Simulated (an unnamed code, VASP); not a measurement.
## Hf32O63: VASP beside the unnamed code

```
Hf O
1.0
    10.23600    0.00000    0.00000
     0.00000   10.37140    0.00000
    -1.71733    0.00000   10.42773
Hf O
32 63
Direct
  0.13449 0.02592 0.10781
  0.36065 0.27188 0.14562
  0.36157 0.47911 0.39596
  0.13770 0.22889 0.35426
  0.13872 0.02106 0.60443
  0.36183 0.27104 0.64592
  0.36205 0.47943 0.89551
  0.13829 0.22979 0.85543
  0.13873 0.52127 0.10397
  0.36081 0.77184 0.14566
  0.36084 0.97868 0.39604
  0.13842 0.72893 0.35405
  0.13842 0.52085 0.60377
  0.36186 0.77110 0.64615
  0.36101 0.97876 0.89697
  0.13855 0.72930 0.85461
  0.63798 0.02137 0.10418
  0.86394 0.26860 0.14584
  0.86199 0.47784 0.39466
  0.63787 0.22868 0.35362
  0.63827 0.02083 0.60363
  0.86173 0.27070 0.64544
  0.86168 0.47858 0.89553
  0.63820 0.22913 0.85401
  0.63871 0.52063 0.10383
  0.86154 0.77072 0.14602
  0.86215 0.97873 0.39475
  0.63806 0.72888 0.35348
  0.63873 0.52109 0.60357
  0.86189 0.77132 0.64551
  0.86093 0.97950 0.89658
  0.63848 0.72896 0.85373
  0.22361 0.37992 0.23992
  0.27568 0.12941 0.01151
  0.27053 0.12117 0.25911
  0.22412 0.37158 0.49034
  0.46444 0.41856 0.07975
  0.46365 0.33076 0.32972
  0.03689 0.08053 0.41835
  0.22310 0.37921 0.73994
  0.27799 0.12826 0.51124
  0.27630 0.12127 0.76142
  0.22409 0.37203 0.98956
  0.03545 0.16705 0.67180
  0.46476 0.41862 0.57978
  0.46408 0.33112 0.82973
  0.03349 0.08591 0.92667
  0.22250 0.87984 0.23997
  0.27690 0.62903 0.00994
  0.27671 0.62136 0.26001
  0.22313 0.87064 0.49013
  0.03578 0.66931 0.16909
  0.46424 0.91897 0.08008
  0.46383 0.83136 0.32971
  0.03671 0.57927 0.41863
  0.22333 0.87952 0.74005
  0.27665 0.62943 0.51008
  0.27683 0.62119 0.76002
  0.22298 0.87106 0.99012
  0.03577 0.66874 0.67013
  0.46422 0.91839 0.57917
  0.46429 0.83155 0.82980
  0.03546 0.58182 0.92068
  0.72525 0.37832 0.23931
  0.77727 0.12911 0.01043
  0.77666 0.12084 0.25933
  0.72357 0.37068 0.48911
  0.53477 0.16840 0.17059
  0.96700 0.41382 0.07846
  0.96481 0.32837 0.32651
  0.53511 0.08127 0.41975
  0.72358 0.37889 0.73922
  0.77665 0.12876 0.50939
  0.77704 0.12066 0.76021
  0.72373 0.37117 0.98907
  0.53626 0.16871 0.67022
  0.96485 0.41704 0.57768
  0.96457 0.33253 0.82791
  0.53603 0.08146 0.92070
  0.72319 0.87908 0.23965
  0.77752 0.62884 0.00997
  0.77677 0.62054 0.25948
  0.72354 0.87078 0.48949
  0.53584 0.66899 0.16960
  0.96194 0.92401 0.08469
  0.96329 0.82899 0.33091
  0.53616 0.58105 0.41998
  0.72345 0.87905 0.73964
  0.77769 0.62872 0.50930
  0.77714 0.62093 0.75968
  0.72371 0.87080 0.98961
  0.53620 0.66885 0.66997
  0.96424 0.91908 0.57916
  0.96492 0.83322 0.83069
  0.53659 0.58099 0.91995
```

Alike in both runs: functional PBE; k mesh 1 × 1 × 1; occupations gaussian, width 0.02 eV; collinear spin.

The unnamed code relaxed the structure, and its values are those at the end. VASP's run is a single point on that final structure, the one shown.

```csv
,VASP,unnamed code
version,VASP 6.6.1,unnamed code
potentials or method,"VASP PAW PBE potentials, release 64 (Hf_pv, O)","scalar-relativistic, plane waves, PAW"
plane-wave cutoff (eV),520,420
valence electrons in the cell,698,1210
```

|  | VASP | unnamed code | unnamed code less VASP |
| --- | --- | --- | --- |
| gap on the k mesh at the Fermi level (eV) | 1.38 | 1.40 | +0.015 |
| least direct gap on the mesh (eV) | 1.38 | 1.40 | +0.015 |
| rms of the force components (eV/Å) | 0.035 | 0.003 | -0.0314 |
| net moment per atom (μB) | 0.00 | 0.00 | 0.000 |

The functional is the same, so the differences come from potentials, cutoffs and numerics. VASP's potentials hold 698 valence electrons a cell and the unnamed code's 1210, so a difference there can come from the potentials and not from the codes. The unnamed code's warnings: seeded moment not kept.

Spin-orbit coupling is off throughout.

Run times:

|  | VASP | unnamed code |
| --- | --- | --- |
| wall time | not given | 164 s |
| run on | 1 MPI rank | 16 threads |
| processor | Intel Xeon Platinum 8481C (Sapphire Rapids) | Arm Neoverse V2 |
| GPUs | 1 NVIDIA H100 GPU | none |
| launch command | `mpirun -np 1 vasp_gam > vasp.out` | `dft run input.yaml --threads 16 --pin off --max-ram 49152MiB --backend cpu --events-out ev --progress --plain --runs-dir out` |

Each run was timed once on a shared host, so it is rough. The unnamed code's time covers its whole relaxation, of 8 steps. The unnamed code was a development build.
